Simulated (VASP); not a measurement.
# BiTe (Fm-3m) in VASP: single point with r2SCAN

Aim: the single point of BiTe with r2SCAN.

Everything below comes from runs of VASP 6.6.1. Logs are shortened: lines on timing, memory, paths and dates and some standing lists are left out, and cuts for length are marked.

## 1. The cell of the first run

It takes space group Fm-3m (No. 225, cubic). The conventional cell has a = 6.467 Å, b = 6.467 Å, c = 6.467 Å, α = 90.00°, β = 90.00°, γ = 90.00°. Within 4.3 Å of Bi (site symmetry m-3m) lie 6 Te at 3.23 Å. Within 4.3 Å of Te (site symmetry m-3m) lie 6 Bi at 3.23 Å.

## 2. Single point, r2SCAN

POSCAR

```
BiTe
1.0
    4.5725400085      0.0000000000      0.0000000000
    0.0000000000      6.4665480945      0.0000000000
    2.2862700042      3.2332740472      2.2862700042
Bi Te
1 1
Direct
    0.0000000000      0.0000000000      0.0000000000
    0.0000000000      0.5000000000      0.0000000000
```

INCAR.step1

```
SYSTEM = BiTe
ALGO = Normal ; EDIFF = 1E-4
ENCUT = 520 ; GGA = PE
ISMEAR = 0 ; ISYM = 0
LASPH = .True. ; LCHARG = .False.
LREAL = .False. ; LWAVE = .True.
NBANDS = 18 ; NELM = 60
PREC = Accurate ; SIGMA = 0.1
```

INCAR.step2

```
SYSTEM = BiTe
ALGO = Normal ; EDIFF = 1E-7
ENCUT = 520 ; ISIF = 2
ISMEAR = 0 ; ISTART = 1
ISYM = 0 ; LASPH = .True.
LCHARG = .False. ; LMIXTAU = .True.
LREAL = .False. ; LWAVE = .False.
METAGGA = R2SCAN ; NBANDS = 18
NELM = 60 ; PREC = Accurate
SIGMA = 0.1
```

KPOINTS

```
k-points
0
Gamma
  8 6 15
  0 0 0
```

Potentials or basis: VASP PAW PBE potentials, release 64 (Bi_d, Te).

Launch:

```bash
> cat potpaw_PBE.64/Bi_d/POTCAR potpaw_PBE.64/Te/POTCAR > POTCAR
> cp INCAR.step1 INCAR
> mpirun -np 1 vasp_std > vasp.out
> cp INCAR.step2 INCAR
> mpirun -np 1 vasp_std > vasp.out
```

OUTCAR:

```text
SYSTEM = BiTe
   EDIFF = 1E-7
   ENCUT = 520
   ISIF = 2
   ISMEAR = 0
   ISTART = 1
   ISYM = 0
   LASPH = .True.
   LREAL = .False.
   METAGGA = R2SCAN
   NELM = 60
   PREC = Accurate

 ion  position               nearest neighbor table
   1  0.000  0.000  0.000-   2 3.23   2 3.23   2 3.23   2 3.23   2 3.23   2 3.23
   2  0.000  0.500  0.000-   1 3.23   1 3.23   1 3.23   1 3.23   1 3.23   1 3.23

IMPORTANT INFORMATION: All symmetrisations will be switched off!
NOSYMM: (Re-)initialisation of all symmetry stuff for point group C_1.

----------------------------------------------------------------------------------------

                                     Primitive cell

  volume of cell :      67.6017

  direct lattice vectors                    reciprocal lattice vectors
     4.572540008  0.000000000  0.000000000     0.218696829  0.000000000 -0.218696829
     0.000000000  6.466548095  0.000000000     0.000000000  0.154642011 -0.218696829
     2.286270004  3.233274047  2.286270004     0.000000000  0.000000000  0.437393658

  length of vectors
     4.572540008  6.466548095  4.572540008     0.309284022  0.267847820  0.437393658

  position of ions in fractional coordinates (direct lattice)
     0.000000000  0.000000000  0.000000000
     0.000000000  0.500000000  0.000000000

  ion indices of the primitive-cell ions
   primitive index   ion index
                 1           1
                 2           2

----------------------------------------------------------------------------------------

 KPOINTS: k-points

Automatic generation of k-mesh.
 Grid dimensions read from file:
 generate k-points for:    8    6   15

 Generating k-lattice:

  Cartesian coordinates                     Fractional coordinates (reciprocal lattice)
     0.027337104  0.000000000 -0.027337104     0.125000000  0.000000000  0.000000000
     0.000000000  0.025773668 -0.036449471     0.000000000  0.166666667 -0.000000000
     0.000000000  0.000000000  0.029159577     0.000000000  0.000000000  0.066666667

  Length of vectors
     0.038660503  0.044641303  0.029159577

  Shift w.r.t. Gamma in fractional coordinates (k-lattice)
     0.000000000  0.000000000  0.000000000

 -----------------------------------------------------------------------------
|                                                                             |
|           W    W    AA    RRRRR   N    N  II  N    N   GGGG   !!!           |
|           W    W   A  A   R    R  NN   N  II  NN   N  G    G  !!!           |
|           W    W  A    A  R    R  N N  N  II  N N  N  G       !!!           |
|           W WW W  AAAAAA  RRRRR   N  N N  II  N  N N  G  GGG   !            |
|           WW  WW  A    A  R   R   N   NN  II  N   NN  G    G                |
[... 70 lines left out ...]
   NFREE  =      0    steps in history (QN), initial steepest desc. (CG)
   ISIF   =      2    stress and relaxation
   ISYM   =      0    0-nonsym 1-usesym 2-fastsym
   POTIM  = 0.5000    time-step for ionic-motion
   TEBEG  =    0.0;   TEEND  =   0.0 temperature during run
   PSTRESS=    0.0 pullay stress
   NELECT =      21.0000    total number of electrons
   NUPDOWN=      -1.0000    fix difference up-down
   EMIN   =  10.00;   EMAX   =-10.00  energy-range for DOS
   EFERMI =   0.00;   METHOD = LEGACY
   ISMEAR =     0;   SIGMA  =   0.10  broadening in eV -4-tet -1-fermi 0-gaus
   EFERMI_NEDOS =   21; number of points for ismear=-14 and -15
   IALGO  =     38    algorithm
   IMIX   =      4    mixing-type and parameters
     AMIX     =   0.40;   BMIX     =  1.00
     AMIX_MAG =   1.60;   BMIX_MAG =  1.00
  volume/ion in A,a.u.               =      33.80       228.10
  Fermi-wavevector in a.u.,A,eV,Ry     =   1.108738  2.095210 16.725627  1.229299
  Thomas-Fermi vector in A             =   2.245268
   LORBIT       =      0    0 simple, 1 ext, 2 COOP (PROOUT), +10 PAW based schemes
   METAGGA = R2SCAN    functional components
   LHFCALC =     F    Hartree Fock is set to
   AEXX    =    0.0000 exact exchange contribution
   IVDW    =     0    specifies the selected vdW correction
   LEPSILON=     F    determine dielectric tensor
   LRPA    =     F    only Hartree local field effects (RPA)
 non-spin polarized calculation
 Gauss-broadening in eV      SIGMA  =   0.10
  energy-cutoff  :      520.00
  volume of cell :       67.60
 maximum number of plane-waves:      1853
 NGX is ok and might be reduce to    36

 number of electron      21.0000001 magnetization

 Free energy of the ion-electron system (eV)
  ---------------------------------------------------
  ext. energy  EPLUGINS =         0.00000000
  ---------------------------------------------------
  free energy    TOTEN  =       -84.02382583 eV

  energy without entropy =      -84.01593223  energy(sigma->0) =      -84.01987903

 E-fermi :   6.6114     XC(G=0): -10.0089

 val. band max:        6.5966462408   @ k =   0.0000   0.3333   0.0000
 cond. band min:       6.6141144156   @ k =   0.1250  -0.1667   0.0667
 fundamental gap:      0.0174681748
 Fermi energy:         6.6113540371

 k-point     1 :       0.0000    0.0000    0.0000
  band No.  band energies     occupation
      1     -17.2867      2.00000
      2     -17.2833      2.00000
      3     -17.2806      2.00000
      4     -17.2798      2.00000
      5     -17.2776      2.00000
      6      -7.5510      2.00000
[... 481 lines left out ...]
      5     -17.2722      2.00000
      6      -6.0643      2.00000
[... 10 lines left out ...]
     17      15.2630      0.00000
     18      16.8225      0.00000

 [... further k-points ...]

------------------------ aborting loop because EDIFF is reached ----------------------------------------

  FORCE on cell =-STRESS in cart. coord.  units (eV):
  Direction    XX          YY          ZZ          XY          YZ          ZX
  --------------------------------------------------------------------------------------
  -------------------------------------------------------------------------------------
  Total       -0.0544859      0.0915715      0.0292895      0.0395188     -0.0335540      0.1044498
  in kB       -1.2913288      2.1702674      0.6941675      0.9366056     -0.7952378      2.4754862
  external PRESSURE =       0.5243687 kB  Pullay stress =       0.0000000 kB

 VOLUME and BASIS-vectors are now :
 -----------------------------------------------------------------------------
  energy-cutoff  :      520.00
  volume of cell :       67.60
      direct lattice vectors                 reciprocal lattice vectors
     4.572540008  0.000000000  0.000000000     0.218696829  0.000000000 -0.218696829
     0.000000000  6.466548095  0.000000000     0.000000000  0.154642011 -0.218696829
     2.286270004  3.233274047  2.286270004     0.000000000  0.000000000  0.437393658

 POSITION                                       TOTAL-FORCE (eV/Angst)
 -----------------------------------------------------------------------------------
      0.00000      0.00000      0.00000        -0.000000      0.000000      0.000000
      0.00000      3.23327      0.00000         0.000000     -0.000000     -0.000000
 -----------------------------------------------------------------------------------
    total drift:                                0.000000      0.000000     -0.000000

  FREE ENERGIE OF THE ION-ELECTRON SYSTEM (eV)
  ---------------------------------------------------
  free  energy   TOTEN  =       -84.0238258265 eV

  energy  without entropy=      -84.0159322308  energy(sigma->0) =      -84.01987903
```

OSZICAR.step1:

```text
N       E                     dE             d eps       ncg     rms          rms(c)
DAV:   1     0.158486372851E+03    0.15849E+03   -0.98548E+03 13058   0.112E+03
DAV:   2     0.484597218213E+01   -0.15364E+03   -0.14961E+03 13934   0.305E+02
DAV:   3    -0.684773751480E+01   -0.11694E+02   -0.11570E+02 15798   0.888E+01
DAV:   4    -0.717676310404E+01   -0.32903E+00   -0.32825E+00 15900   0.159E+01
DAV:   5    -0.719052323919E+01   -0.13760E-01   -0.13759E-01 17876   0.308E+00    0.644E+00
DAV:   6    -0.716437476008E+01    0.26148E-01   -0.91971E-02 18566   0.185E+00    0.397E+00
DAV:   7    -0.716860959165E+01   -0.42348E-02   -0.26775E-02 14634   0.846E-01    0.554E-01
DAV:   8    -0.716839492026E+01    0.21467E-03   -0.42246E-03 16326   0.436E-01    0.117E-01
DAV:   9    -0.716852494130E+01   -0.13002E-03   -0.39757E-04 14742   0.120E-01    0.418E-02
DAV:  10    -0.716852517696E+01   -0.23566E-06   -0.10366E-05  7442   0.221E-02
   1 F= -.71685252E+01 E0= -.71645468E+01  d E =-.795669E-02
```

Run time: 25 min. Hardware: 1 thread of Intel Xeon 8259CL, shared host; peak memory 0.6 GiB.

Results:

```
Free energy            : -84.0238 eV
Pressure               : 0.1 GPa
Band gap on the k mesh : zero (an odd number of electrons rules out a gap without spin polarisation)
```

Caveat: the PAW data sets were made with another functional, which shifts forces and pressure a little; spin-orbit coupling is left out, which moves the levels of the heavy elements; an odd number of electrons without spin polarisation forces a metal; a magnetic or distorted state may lie lower.
